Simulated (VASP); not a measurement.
Wanted: the native input for a VASP 6.6.1 run.

```
Task                   : single point
Functional             : r2SCAN
Potentials or basis    : VASP PAW PBE potentials, release 64 (Hf_pv, O)
Cutoff                 : 520 eV
k mesh                 : 12 × 12 × 1
Occupations            : gaussian, width 0.01 eV
Spin                   : no spin polarisation
Dipole correction      : yes
Further INCAR settings : ALGO = Normal; EDIFF = 1e-06; NBANDS = 18
```

The system is HfO2, a slab with vacuum.

```xyz
3
Lattice="3.2321 -0.0323 0.0000 -1.6441 2.8153 0.0000 0.0000 0.0000 29.2760" Properties=species:S:1:pos:R:3 pbc="T T T"
Hf    0.0000    0.0000    9.0000
O    -0.0239    1.8658    9.9597
O     1.6120    0.9171    8.0403
```

This cell differs from its parent crystal: shear xy strain -2.0%.

These files were run (other wordings do the same):

POSCAR

```
HfO2
1.0
    3.2321279696     -0.0323212797      0.0000000000
   -1.6440550341      2.8152655698      0.0000000000
    0.0000000000      0.0000000000     29.2760023432
Hf O
1 2
Direct
    0.0000000000      0.0000000000      0.3074190217
    0.3316462835      0.6665639400      0.3402017841
    0.6683537165      0.3334360600      0.2746362593
```

INCAR.step1

```
ALGO = Normal ; DIPOL = 0.5 0.5 0.307
EDIFF = 1E-4 ; ENCUT = 520
GGA = PE ; IDIPOL = 3
ISMEAR = 0 ; LASPH = T
LCHARG = F ; LDIPOL = T
LREAL = F ; LWAVE = T
NBANDS = 18 ; NELM = 60
PREC = Accurate ; SIGMA = 0.01
```

INCAR.step2

```
ALGO = Normal ; DIPOL = 0.5 0.5 0.307
EDIFF = 1E-6 ; ENCUT = 520
IDIPOL = 3 ; ISIF = 2
ISMEAR = 0 ; ISTART = 1
LASPH = T ; LCHARG = T
LDIPOL = T ; LELF = T
LMIXTAU = T ; LREAL = F
LVACPOTAV = T ; LVHAR = T
LWAVE = F ; METAGGA = R2SCAN
NBANDS = 18 ; NELM = 60
PREC = Accurate ; SIGMA = 0.01
```

KPOINTS

```
k-points
0
Gamma
  12 12 1
```

Potentials or basis: VASP PAW PBE potentials, release 64 (Hf_pv, O).

The run is started by

```bash
$ cat potpaw_PBE.64/Hf_pv/POTCAR potpaw_PBE.64/O/POTCAR > POTCAR
$ cp INCAR.step1 INCAR
$ mpirun -np 1 vasp_std > vasp.out
$ cp INCAR.step2 INCAR
$ mpirun -np 1 vasp_std > vasp.out
```

Results of the run:

```yaml
Largest_force: 0.215 eV/Å
Band_gap_on_the_k_mesh: 5.46 eV (least direct gap 5.70 eV)
Ionisation_potential_of_the_upper_face: 8.26 eV
```

Caveat: the cell differs from its parent crystal (shear xy strain -2.0%); the PAW data sets were made with another functional, which shifts forces and pressure a little; spin-orbit coupling is left out, which moves the levels of the heavy elements.

Run time: 53 min on 1 thread of Intel Xeon 8259CL (shared host), peak memory 0.63 GiB.
